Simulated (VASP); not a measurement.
# Cs (Pm-3m) in VASP: single point with PBE

Aim: the single point of Cs with PBE.

All numbers are computed with VASP 6.6.1; they aren't measurements. Logs are shortened: lines on timing, memory, paths and dates and some standing lists are left out, and cuts for length are marked.

### 1 The cell of the first run

The structure is cubic, space group Pm-3m (No. 221). The conventional cell has a = 5.021 Å, b = 5.021 Å, c = 5.021 Å, α = 90.00°, β = 90.00°, γ = 90.00°.

This isn't the form of Cs at room conditions, which is bcc.

### 2 Single point, PBE

File INCAR:

```
PREC     = Accurate       # precision mode
ENCUT    = 500            # plane-wave cutoff, eV
EDIFF    = 1E-6           # SCF threshold, eV
ISMEAR   = -1             # smearing method
SIGMA    = 0.05           # smearing width, eV
LREAL    = F              # projectors in reciprocal space
LASPH    = T              # aspherical terms in the spheres
NELM     = 120            # most SCF steps
ALGO     = Normal         # electronic algorithm
ISIF     = 2              # what is computed and relaxed
LWAVE    = F              # write WAVECAR
LCHARG   = T              # write CHGCAR
GGA      = PE             # functional
LELF     = T              # ELF
LVHAR    = T            
NBANDS   = 10             # bands
GGA_COMPAT= F
```

File KPOINTS:

```
regular mesh
0
Gamma
  8 8 8
```

File POSCAR:

```
Cs
1.0
    5.0212038749      0.0000000000      0.0000000000
    0.0000000000      5.0212038749      0.0000000000
    0.0000000000      0.0000000000      5.0212038749
Cs
1
Direct
    0.0000000000      0.0000000000      0.0000000000
```

Potentials or basis: VASP PAW PBE potentials, release 64 (Cs_sv).

On the command line:

```bash
$ cat potpaw_PBE.64/Cs_sv/POTCAR > POTCAR
$ mpirun -np 1 vasp_std > vasp.out
```

OUTCAR:

```text
PREC = Accurate
   ENCUT = 500
   EDIFF = 1E-6
   ISMEAR = -1
   LREAL = F
   LASPH = T
   NELM = 120
   ISIF = 2
   GGA = PE

 ion  position               nearest neighbor table
   1  0.000  0.000  0.000-

  LATTYP: Found a simple cubic cell.
 ALAT       =     5.0212038749

  Lattice vectors:

 A1 = (   5.0212038749,   0.0000000000,   0.0000000000)
 A2 = (   0.0000000000,   5.0212038749,   0.0000000000)
 A3 = (   0.0000000000,   0.0000000000,   5.0212038749)

Analysis of symmetry for initial positions (statically):
=====================================================================
 Subroutine PRICEL returns:
 Original cell was already a primitive cell.

 Routine SETGRP: Setting up the symmetry group for a
 simple cubic supercell.

 Subroutine GETGRP returns: Found 48 space group operations
 (whereof 48 operations were pure point group operations)
 out of a pool of 48 trial point group operations.

The static configuration has the point symmetry O_h .

Analysis of symmetry for dynamics (positions and initial velocities):
=====================================================================
 Subroutine PRICEL returns:
 Original cell was already a primitive cell.

 Routine SETGRP: Setting up the symmetry group for a
 simple cubic supercell.

 Subroutine GETGRP returns: Found 48 space group operations
 (whereof 48 operations were pure point group operations)
 out of a pool of 48 trial point group operations.

The dynamic configuration has the point symmetry O_h .

 Subroutine INISYM returns: Found 48 space group operations
 (whereof 48 operations are pure point group operations),
 and found     1 'primitive' translations

----------------------------------------------------------------------------------------

                                     Primitive cell

  volume of cell :     126.5970

  direct lattice vectors                    reciprocal lattice vectors
     5.021203875  0.000000000  0.000000000     0.199155427  0.000000000  0.000000000
     0.000000000  5.021203875  0.000000000     0.000000000  0.199155427  0.000000000
     0.000000000  0.000000000  5.021203875     0.000000000  0.000000000  0.199155427

  length of vectors
     5.021203875  5.021203875  5.021203875     0.199155427  0.199155427  0.199155427

  position of ions in fractional coordinates (direct lattice)
     0.000000000  0.000000000  0.000000000

  ion indices of the primitive-cell ions
   primitive index   ion index
                 1           1

----------------------------------------------------------------------------------------

 KPOINTS: regular mesh

Automatic generation of k-mesh.
 Grid dimensions read from file:
 generate k-points for:    8    8    8

 Generating k-lattice:

  Cartesian coordinates                     Fractional coordinates (reciprocal lattice)
     0.024894428  0.000000000  0.000000000     0.125000000  0.000000000  0.000000000
     0.000000000  0.024894428  0.000000000     0.000000000  0.125000000  0.000000000
     0.000000000  0.000000000  0.024894428     0.000000000  0.000000000  0.125000000

  Length of vectors
     0.024894428  0.024894428  0.024894428

  Shift w.r.t. Gamma in fractional coordinates (k-lattice)
     0.000000000  0.000000000  0.000000000

 Subroutine IBZKPT returns following result:
 ===========================================

 Found     35 irreducible k-points:

 Following reciprocal coordinates:
            Coordinates               Weight
  0.000000  0.000000  0.000000      1.000000
  0.125000  0.000000  0.000000      6.000000
  0.250000  0.000000  0.000000      6.000000
  0.375000  0.000000  0.000000      6.000000
  0.500000  0.000000  0.000000      3.000000
  0.125000  0.125000  0.000000     12.000000
[... 16 lines left out ...]
  0.375000  0.375000  0.125000     24.000000
  0.500000  0.375000  0.125000     24.000000
 [... further k-points ...]
   k-points           NKPTS =     35   k-points in BZ     NKDIM =     35   number of bands    NBANDS=     10
   number of dos      NEDOS =    301   number of ions     NIONS =      1
   total plane-waves  NPLWV =  64000
   dimension x,y,z NGX =    40 NGY =   40 NGZ =   40
   dimension x,y,z NGXF=    80 NGYF=   80 NGZF=   80
   ions per type =               1
   NGX,Y,Z   is equivalent  to a cutoff of  13.24, 13.24, 13.24 a.u.
   NGXF,Y,Z  is equivalent  to a cutoff of  26.49, 26.49, 26.49 a.u.
 SYSTEM =  unknown system
   PREC   = accura    normal or accurate (medium, high low for compatibility)
   ISTART =      0    job   : 0-new  1-cont  2-samecut
   ICHARG =      2    charge: 1-file 2-atom 10-const
   ISPIN  =      1    spin polarized calculation?
   LNONCOLLINEAR =      F non collinear calculations
   LSORBIT =      F    spin-orbit coupling
   LASPH  =      T    aspherical Exc in radial PAW
   ENCUT  =  500.0 eV  36.75 Ry    6.06 a.u.   9.15  9.15  9.15*2*pi/ulx,y,z
   NELM   =    120;   NELMIN=  2; NELMDL= -5     # of ELM steps
   EDIFF  = 0.1E-05   stopping-criterion for ELM
   LREAL  =      F    real-space projection
   EDIFFG = 0.1E-04   stopping-criterion for IOM
   NSW    =      0    number of steps for IOM
   IBRION =     -1    ionic relax: 0-MD 1-quasi-New 2-CG
   NFREE  =      0    steps in history (QN), initial steepest desc. (CG)
   ISIF   =      2    stress and relaxation
   ISYM   =      2    0-nonsym 1-usesym 2-fastsym
   POTIM  = 0.5000    time-step for ionic-motion
   TEBEG  =    0.0;   TEEND  =   0.0 temperature during run
   PSTRESS=    0.0 pullay stress
   NELECT =       9.0000    total number of electrons
   NUPDOWN=      -1.0000    fix difference up-down
   EMIN   =  10.00;   EMAX   =-10.00  energy-range for DOS
   EFERMI =   0.00;   METHOD = LEGACY
   ISMEAR =    -1;   SIGMA  =   0.05  broadening in eV -4-tet -1-fermi 0-gaus
   EFERMI_NEDOS =   21; number of points for ismear=-14 and -15
   IALGO  =     38    algorithm
   IMIX   =      4    mixing-type and parameters
     AMIX     =   0.40;   BMIX     =  1.00
     AMIX_MAG =   1.60;   BMIX_MAG =  1.00
  volume/ion in A,a.u.               =     126.60       854.32
  Fermi-wavevector in a.u.,A,eV,Ry     =   0.678184  1.281583  6.257784  0.459934
  Thomas-Fermi vector in A             =   1.756013
   LORBIT       =      0    0 simple, 1 ext, 2 COOP (PROOUT), +10 PAW based schemes
   GGA     = PE    functional components
   LHFCALC =     F    Hartree Fock is set to
   AEXX    =    0.0000 exact exchange contribution
   IVDW    =     0    specifies the selected vdW correction
   LEPSILON=     F    determine dielectric tensor
   LRPA    =     F    only Hartree local field effects (RPA)
 non-spin polarized calculation
  energy-cutoff  :      500.00
  volume of cell :      126.60
 maximum number of plane-waves:      3232
 NGX is ok and might be reduce to    40
   NGX = 19   NGY = 19   NGZ = 19

 number of electron       8.9999999 magnetization

 Free energy of the ion-electron system (eV)
  ---------------------------------------------------
  ext. energy  EPLUGINS =         0.00000000
  ---------------------------------------------------
  free energy    TOTEN  =        -0.76405617 eV

  energy without entropy =       -0.75558779  energy(sigma->0) =       -0.75982198

 E-fermi :   0.2419     XC(G=0):  -5.1603

 val. band max:        0.1956994608   @ k =   0.5000   0.1250   0.0000
 cond. band min:       0.3426979340   @ k =   0.5000   0.1250   0.1250
 fundamental gap:      0.1469984732
 Fermi energy:         0.2419023630

 k-point     1 :       0.0000    0.0000    0.0000
  band No.  band energies     occupation
      1     -23.8024      2.00000
      2     -10.5350      2.00000
      3     -10.5350      2.00000
      4     -10.5350      2.00000
      5      -1.3332      2.00000
      6       1.6020      0.00000
      7       1.6020      0.00000
      8       4.4724      0.00000
      9       4.4724      0.00000
     10       4.4724      0.00000

 k-point     2 :       0.1250    0.0000    0.0000
  band No.  band energies     occupation
      1     -23.8014      2.00000
      2     -10.5590      2.00000
      3     -10.5330      2.00000
      4     -10.5330      2.00000
      5      -1.2091      2.00000
      6       1.6315      0.00000
      7       1.6524      0.00000
      8       4.0575      0.00000
      9       4.0575      0.00000
     10       4.5007      0.00000

 k-point     3 :       0.2500    0.0000    0.0000
  band No.  band energies     occupation
      1     -23.7992      2.00000
      2     -10.6158      2.00000
      3     -10.5281      2.00000
      4     -10.5281      2.00000
      5      -0.8616      2.00000
      6       1.5397      0.00000
      7       1.7859      0.00000
      8       3.5479      0.00000
      9       3.5479      0.00000
     10       4.2416      0.00000

 k-point     4 :       0.3750    0.0000    0.0000
  band No.  band energies     occupation
      1     -23.7970      2.00000
      2     -10.6712      2.00000
      3     -10.5232      2.00000
      4     -10.5232      2.00000
      5      -0.3584      1.99999
      6       1.0924      0.00000
      7       1.9420      0.00000
      8       3.2095      0.00000
      9       3.2095      0.00000
     10       4.6115      0.00000
[... 222 lines left out ...]
 k-point    22 :       0.5000    0.2500    0.1250
  band No.  band energies     occupation
      1     -23.7920      2.00000
      2     -10.6807      2.00000
      3     -10.5962      2.00000
      4     -10.5371      2.00000
      5       0.6932      0.00024
      6       0.7354      0.00010
      7       2.3006      0.00000
      8       2.3787      0.00000
      9       3.3780      0.00000
     10       3.5282      0.00000

 k-point    23 :       0.3750    0.3750    0.1250
  band No.  band energies     occupation
      1     -23.7907      2.00000
      2     -10.6529      2.00000
      3     -10.6509      2.00000
      4     -10.5342      2.00000
      5       0.5058      0.01014
      6       1.3214      0.00000
      7       2.0314      0.00000
      8       2.4962      0.00000
      9       3.2816      0.00000
     10       3.4859      0.00000

 k-point    24 :       0.5000    0.3750    0.1250
  band No.  band energies     occupation
      1     -23.7898      2.00000
      2     -10.6736      2.00000
      3     -10.6490      2.00000
      4     -10.5321      2.00000
      5       0.6927      0.00024
      6       1.2493      0.00000
      7       2.0925      0.00000
      8       2.3167      0.00000
      9       3.4456      0.00000
     10       3.5102      0.00000

 [... further k-points ...]

------------------------ aborting loop because EDIFF is reached ----------------------------------------

  FORCE on cell =-STRESS in cart. coord.  units (eV):
  Direction    XX          YY          ZZ          XY          YZ          ZX
  --------------------------------------------------------------------------------------
  -------------------------------------------------------------------------------------
  Total        0.0120490      0.0120490      0.0120490      0.0000000     -0.0000000     -0.0000000
  in kB        0.1524888      0.1524888      0.1524888      0.0000000     -0.0000000     -0.0000000
  external PRESSURE =       0.1524888 kB  Pullay stress =       0.0000000 kB

 VOLUME and BASIS-vectors are now :
 -----------------------------------------------------------------------------
  energy-cutoff  :      500.00
  volume of cell :      126.60
      direct lattice vectors                 reciprocal lattice vectors
     5.021203875  0.000000000  0.000000000     0.199155427  0.000000000  0.000000000
     0.000000000  5.021203875  0.000000000     0.000000000  0.199155427  0.000000000
     0.000000000  0.000000000  5.021203875     0.000000000  0.000000000  0.199155427

 POSITION                                       TOTAL-FORCE (eV/Angst)
 -----------------------------------------------------------------------------------
      0.00000      0.00000      0.00000         0.000000      0.000000      0.000000
 -----------------------------------------------------------------------------------
    total drift:                               -0.000000     -0.000000     -0.000000

  FREE ENERGIE OF THE ION-ELECTRON SYSTEM (eV)
  ---------------------------------------------------
  free  energy   TOTEN  =        -0.7640561729 eV

  energy  without entropy=       -0.7555877893  energy(sigma->0) =       -0.75982198
```

Run time: 35 s. Hardware: 1 thread of Intel Xeon 8481C, shared host; peak memory 0.24 GiB.

Results:

- Free energy: -0.7641 eV
- Pressure: 0.0 GPa
- Band gap on the k mesh: zero (an odd number of electrons rules out a gap without spin polarisation)

Levels at points of the mesh, in eV from the Fermi level:
```csv
k point,band 1,band 2,band 3,band 4,band 5,band 6,band 7,band 8,band 9
"(0.00, 0.00, 0.00)",-24.04,-10.78,-10.78,-10.78,-1.58,1.36,1.36,4.23,4.23
"(0.50, 0.00, 0.00)",-24.04,-10.94,-10.76,-10.76,-0.19,0.42,1.77,2.85,2.85
"(0.50, 0.50, 0.00)",-24.03,-10.92,-10.92,-10.75,0.37,1.17,1.98,1.98,3.19
"(0.50, 0.50, 0.50)",-24.03,-10.90,-10.90,-10.90,1.10,1.10,1.10,2.97,3.79
```

Caveat: spin-orbit coupling is left out, which moves the levels of the heavy elements.

The gap in the log of VASP goes by the Fermi energy; the results here count the filled bands.